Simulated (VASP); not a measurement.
# TaS2 (r.bp) in VASP: single point with PBEsol

Aim: the single point of TaS2 (r.bp) with PBEsol.

Everything below comes from runs of VASP 6.6.1. Logs are shortened: lines on timing, memory, paths and dates and some standing lists are left out, and cuts for length are marked.

### Step 1. The cell of the first run

The cell holds a slab with vacuum, 3 atoms: a = 3.268 Å, b = 3.268 Å, c = 24.680 Å, α = 90.00°, β = 90.00°, γ = 120.00°.

### Step 2. Single point, PBEsol

The input, INCAR:

```
SYSTEM = TaS2
ALGO = Normal
DIPOL = 0.5 0.5 0.627
EDIFF = 1E-6
ENCUT = 400
GGA = PS
GGA_COMPAT = .FALSE.
IDIPOL = 3
ISIF = 2
ISMEAR = 0
LASPH = .TRUE.
LCHARG = .FALSE.
LDIPOL = .TRUE.
LREAL = .FALSE.
LWAVE = .FALSE.
NBANDS = 18
NELM = 120
NELMDL = -8
PREC = Accurate
SIGMA = 0.04
```

The input, KPOINTS:

```
k-points
0
G
  12 12 1
  0 0 0
```

The input, POSCAR:

```
TaS2
1.0
    3.2678453115      0.0000000000      0.0000000000
   -1.6339226558      2.8300370554      0.0000000000
    0.0000000000      0.0000000000     24.6800000000
S Ta
2 1
Direct
    0.3333333333      0.6666666667      0.5632343893
    0.3333333333      0.6666666667      0.6901246353
    0.6666666667      0.3333333333      0.6266393002
```

Potentials or basis: VASP PAW PBE potentials, release 64 (S, Ta_pv).

Started as:

```bash
$ cat potpaw_PBE.64/S/POTCAR potpaw_PBE.64/Ta_pv/POTCAR > POTCAR
$ mpirun -np 1 vasp_std > vasp.out
```

OUTCAR:

```text
SYSTEM = TaS2
   EDIFF = 1E-6
   ENCUT = 400
   GGA = PS
   ISIF = 2
   ISMEAR = 0
   LASPH = .TRUE.
   LREAL = .FALSE.
   NELM = 120
   NELMDL = -8
   PREC = Accurate

 ion  position               nearest neighbor table
   1  0.333  0.667  0.563-   3 2.45   3 2.45   3 2.45
   2  0.333  0.667  0.690-   3 2.45   3 2.45   3 2.45
   3  0.667  0.333  0.627-   1 2.45   1 2.45   1 2.45   2 2.45   2 2.45   2 2.45

  LATTYP: Found a hexagonal cell.
 ALAT       =     3.2678453115
 C/A-ratio  =     7.5523770703

  Lattice vectors:

 A1 = (   3.2678453115,   0.0000000000,   0.0000000000)
 A2 = (  -1.6339226558,   2.8300370554,   0.0000000000)
 A3 = (   0.0000000000,   0.0000000000,  24.6800000000)

Analysis of symmetry for initial positions (statically):
=====================================================================
 Subroutine PRICEL returns:
 Original cell was already a primitive cell.

 Routine SETGRP: Setting up the symmetry group for a
 hexagonal supercell.

 Subroutine GETGRP returns: Found  6 space group operations
 (whereof  6 operations were pure point group operations)
 out of a pool of 24 trial point group operations.

The static configuration has the point symmetry C_3v.

Analysis of symmetry for dynamics (positions and initial velocities):
=====================================================================
 Subroutine PRICEL returns:
 Original cell was already a primitive cell.

 Routine SETGRP: Setting up the symmetry group for a
 hexagonal supercell.

 Subroutine GETGRP returns: Found  6 space group operations
 (whereof  6 operations were pure point group operations)
 out of a pool of 24 trial point group operations.

The dynamic configuration has the point symmetry C_3v.

 Subroutine INISYM returns: Found  6 space group operations
 (whereof  6 operations are pure point group operations),
 and found     1 'primitive' translations

----------------------------------------------------------------------------------------

                                     Primitive cell

  volume of cell :     228.2437

  direct lattice vectors                    reciprocal lattice vectors
     3.267845311  0.000000000  0.000000000     0.306012037  0.176676132  0.000000000
    -1.633922656  2.830037055  0.000000000     0.000000000  0.353352264  0.000000000
     0.000000000  0.000000000 24.680000000     0.000000000  0.000000000  0.040518639

  length of vectors
     3.267845311  3.267845312 24.680000000     0.353352264  0.353352264  0.040518639

  position of ions in fractional coordinates (direct lattice)
     0.333333333  0.666666667  0.563234389
     0.333333333  0.666666667  0.690124635
     0.666666667  0.333333333  0.626639300

  ion indices of the primitive-cell ions
   primitive index   ion index
                 1           1
                 2           2
                 3           3

----------------------------------------------------------------------------------------

 KPOINTS: k-points

Automatic generation of k-mesh.
 Grid dimensions read from file:
 generate k-points for:   12   12    1

 Generating k-lattice:

  Cartesian coordinates                     Fractional coordinates (reciprocal lattice)
     0.025501003  0.014723011  0.000000000     0.083333333 -0.000000000  0.000000000
     0.000000000  0.029446022  0.000000000     0.000000000  0.083333333  0.000000000
     0.000000000  0.000000000  0.040518639     0.000000000  0.000000000  1.000000000

  Length of vectors
     0.029446022  0.029446022  0.040518639

  Shift w.r.t. Gamma in fractional coordinates (k-lattice)
     0.000000000  0.000000000  0.000000000

 Subroutine IBZKPT returns following result:
 ===========================================

 Found     19 irreducible k-points:

 Following reciprocal coordinates:
            Coordinates               Weight
  0.000000  0.000000  0.000000      1.000000
  0.083333  0.000000  0.000000      6.000000
  0.166667 -0.000000  0.000000      6.000000
  0.250000 -0.000000  0.000000      6.000000
  0.333333 -0.000000  0.000000      6.000000
  0.416667 -0.000000  0.000000      6.000000
[... 11 lines left out ...]
  0.333333  0.250000  0.000000     12.000000
  0.333333  0.333333  0.000000      2.000000
   k-points           NKPTS =     19   k-points in BZ     NKDIM =     19   number of bands    NBANDS=     18
   number of dos      NEDOS =    301   number of ions     NIONS =      3
   total plane-waves  NPLWV =  93312
   dimension x,y,z NGX =    24 NGY =   24 NGZ =  162
   dimension x,y,z NGXF=    48 NGYF=   48 NGZF=  324
   ions per type =               2   1
   NGX,Y,Z   is equivalent  to a cutoff of  12.21, 12.21, 10.91 a.u.
   NGXF,Y,Z  is equivalent  to a cutoff of  24.42, 24.42, 21.82 a.u.
 SYSTEM =  TaS2
   PREC   = accura    normal or accurate (medium, high low for compatibility)
   ISTART =      0    job   : 0-new  1-cont  2-samecut
   ICHARG =      2    charge: 1-file 2-atom 10-const
   ISPIN  =      1    spin polarized calculation?
   LNONCOLLINEAR =      F non collinear calculations
   LSORBIT =      F    spin-orbit coupling
   LASPH  =      T    aspherical Exc in radial PAW
   ENCUT  =  400.0 eV  29.40 Ry    5.42 a.u.   5.33  5.33 40.25*2*pi/ulx,y,z
   NELM   =    120;   NELMIN=  2; NELMDL= -8     # of ELM steps
   EDIFF  = 0.1E-05   stopping-criterion for ELM
   LREAL  =      F    real-space projection
   EDIFFG = 0.1E-04   stopping-criterion for IOM
   NSW    =      0    number of steps for IOM
   IBRION =     -1    ionic relax: 0-MD 1-quasi-New 2-CG
   NFREE  =      0    steps in history (QN), initial steepest desc. (CG)
   ISIF   =      2    stress and relaxation
   ISYM   =      2    0-nonsym 1-usesym 2-fastsym
   POTIM  = 0.5000    time-step for ionic-motion
   TEBEG  =    0.0;   TEEND  =   0.0 temperature during run
   PSTRESS=    0.0 pullay stress
   NELECT =      23.0000    total number of electrons
   NUPDOWN=      -1.0000    fix difference up-down
   EMIN   =  10.00;   EMAX   =-10.00  energy-range for DOS
   EFERMI =   0.00;   METHOD = LEGACY
   ISMEAR =     0;   SIGMA  =   0.04  broadening in eV -4-tet -1-fermi 0-gaus
   EFERMI_NEDOS =   21; number of points for ismear=-14 and -15
   IALGO  =     38    algorithm
   IMIX   =      4    mixing-type and parameters
     AMIX     =   0.40;   BMIX     =  1.00
     AMIX_MAG =   1.60;   BMIX_MAG =  1.00
  volume/ion in A,a.u.               =      76.08       513.42
  Fermi-wavevector in a.u.,A,eV,Ry     =   0.761818  1.439627  7.896366  0.580367
  Thomas-Fermi vector in A             =   1.861142
   LORBIT       =      0    0 simple, 1 ext, 2 COOP (PROOUT), +10 PAW based schemes
   GGA     = PS    functional components
   LHFCALC =     F    Hartree Fock is set to
   AEXX    =    0.0000 exact exchange contribution
   IVDW    =     0    specifies the selected vdW correction
   LEPSILON=     F    determine dielectric tensor
   LRPA    =     F    only Hartree local field effects (RPA)
 non-spin polarized calculation
 Gauss-broadening in eV      SIGMA  =   0.04
  energy-cutoff  :      400.00
  volume of cell :      228.24
 maximum number of plane-waves:      4197
 NGX is ok and might be reduce to    24
   NGX = 11   NGY = 11   NGZ = 81

 dipolmoment           0.000000      0.000000     -0.000000 electrons x Angstroem

 number of electron      22.9999995 magnetization

 dipolmoment           0.000000      0.000000      0.000242 electrons x Angstroem

 Free energy of the ion-electron system (eV)
  ---------------------------------------------------
  ext. energy  EPLUGINS =         0.00000000
  ---------------------------------------------------
  free energy    TOTEN  =       -24.58753967 eV

  energy without entropy =      -24.58621698  energy(sigma->0) =      -24.58687833

 E-fermi :  -3.2896     XC(G=0):  -3.0413

 val. band max:       -3.2954847100   @ k =   0.2500  -0.0000   0.0000
 cond. band min:      -3.1927573976   @ k =   0.3333   0.1667   0.0000
 fundamental gap:      0.1027273124
 Fermi energy:        -3.2895587111

 k-point     1 :       0.0000    0.0000    0.0000
  band No.  band energies     occupation
      1     -37.5981      2.00000
      2     -37.4374      2.00000
      3     -37.4374      2.00000
      4     -17.4243      2.00000
      5     -15.7932      2.00000
      6      -9.0263      2.00000
[... 10 lines left out ...]
     17       1.6649      0.00000
     18       2.4274      0.00000

 k-point     2 :       0.0833    0.0000    0.0000
  band No.  band energies     occupation
      1     -37.5932      2.00000
      2     -37.4632      2.00000
      3     -37.4433      2.00000
      4     -17.3167      2.00000
      5     -15.7603      2.00000
      6      -8.8970      2.00000
[... 10 lines left out ...]
     17       2.1135      0.00000
     18       2.5605      0.00000

 k-point     3 :       0.1667   -0.0000    0.0000
  band No.  band energies     occupation
      1     -37.5799      2.00000
      2     -37.5330      2.00000
      3     -37.4592      2.00000
      4     -17.0118      2.00000
      5     -15.6674      2.00000
      6      -8.5467      2.00000
[... 10 lines left out ...]
     17       2.7865      0.00000
     18       2.9415      0.00000

 k-point     4 :       0.2500   -0.0000    0.0000
  band No.  band energies     occupation
      1     -37.6268      2.00000
      2     -37.5615      2.00000
      3     -37.4809      2.00000
      4     -16.5642      2.00000
      5     -15.5319      2.00000
      6      -8.1855      2.00000
[... 270 lines left out ...]
      4     -15.5158      2.00000
      5     -15.1999      2.00000
      6      -8.4000      2.00000
[... 10 lines left out ...]
     17       4.0262      0.00000
     18       4.9917      0.00000

 k-point    18 :       0.3333    0.2500    0.0000
  band No.  band energies     occupation
      1     -37.7459      2.00000
      2     -37.6319      2.00000
      3     -37.5180      2.00000
      4     -15.2937      2.00000
      5     -15.1249      2.00000
      6      -8.3587      2.00000
[... 10 lines left out ...]
     17       3.5778      0.00000
     18       4.8289      0.00000

 k-point    19 :       0.3333    0.3333    0.0000
  band No.  band energies     occupation
      1     -37.7182      2.00000
      2     -37.6752      2.00000
      3     -37.5155      2.00000
      4     -15.2129      2.00000
      5     -15.0929      2.00000
      6      -8.3912      2.00000
[... 10 lines left out ...]
     17       3.8852      0.00000
     18       4.2015      0.00000

------------------------ aborting loop because EDIFF is reached ----------------------------------------

 vacuum level on the upper side and lower side of the slab       (xc-potential included)        -0.005        -0.010

  FORCE on cell =-STRESS in cart. coord.  units (eV):
  Direction    XX          YY          ZZ          XY          YZ          ZX
  --------------------------------------------------------------------------------------
  -------------------------------------------------------------------------------------
  Total        0.9230920      0.9230920      0.1115565     -0.0000000      0.0000000     -0.0000000
  in kB        6.4797284      6.4797284      0.7830808     -0.0000000      0.0000000     -0.0000000
  external PRESSURE =       4.5808459 kB  Pullay stress =       0.0000000 kB

 VOLUME and BASIS-vectors are now :
 -----------------------------------------------------------------------------
  energy-cutoff  :      400.00
  volume of cell :      228.24
      direct lattice vectors                 reciprocal lattice vectors
     3.267845311  0.000000000  0.000000000     0.306012037  0.176676132  0.000000000
    -1.633922656  2.830037055  0.000000000     0.000000000  0.353352264  0.000000000
     0.000000000  0.000000000 24.680000000     0.000000000  0.000000000  0.040518639

 POSITION                                       TOTAL-FORCE (eV/Angst)
 -----------------------------------------------------------------------------------
     -0.00000      1.88669     13.90062         0.000000      0.000000     -0.055604
     -0.00000      1.88669     17.03228         0.000000     -0.000000      0.031264
      1.63392      0.94335     15.46546        -0.000000      0.000000      0.024341
 -----------------------------------------------------------------------------------
    total drift:                                0.000000     -0.000000      0.000234

  FREE ENERGIE OF THE ION-ELECTRON SYSTEM (eV)
  ---------------------------------------------------
  free  energy   TOTEN  =       -24.5875396674 eV

  energy  without entropy=      -24.5862169850  energy(sigma->0) =      -24.58687833

 vacuum level on the upper side and lower side of the slab         2.651         2.646
```

It took 80 s on 1 thread of AMD EPYC 7R43 (Zen 3), shared host; peak memory 0.26 GiB.

Results:

```
Free energy   : -24.5875 eV
Largest force : 0.056 eV/Å
```

Forces on the atoms (eV/Å):
```
S    0.000  0.000 -0.056
S    0.000  0.000  0.031
Ta   0.000  0.000  0.024
```

Levels at points of the mesh, in eV from the Fermi level:
```csv
k point,band 8,band 9,band 10,band 11,band 12,band 13,band 14,band 15
"(0.00, 0.00, 0.00)",-2.31,-1.61,-1.11,-1.11,0.95,3.49,3.49,3.56
"(0.50, 0.00, 0.00)",-3.85,-2.84,-1.59,-1.05,-0.27,3.96,4.32,4.60
```

Caveat: the PAW data sets were made with another functional, which shifts forces and pressure a little; spin-orbit coupling is left out, which moves the levels of the heavy elements.
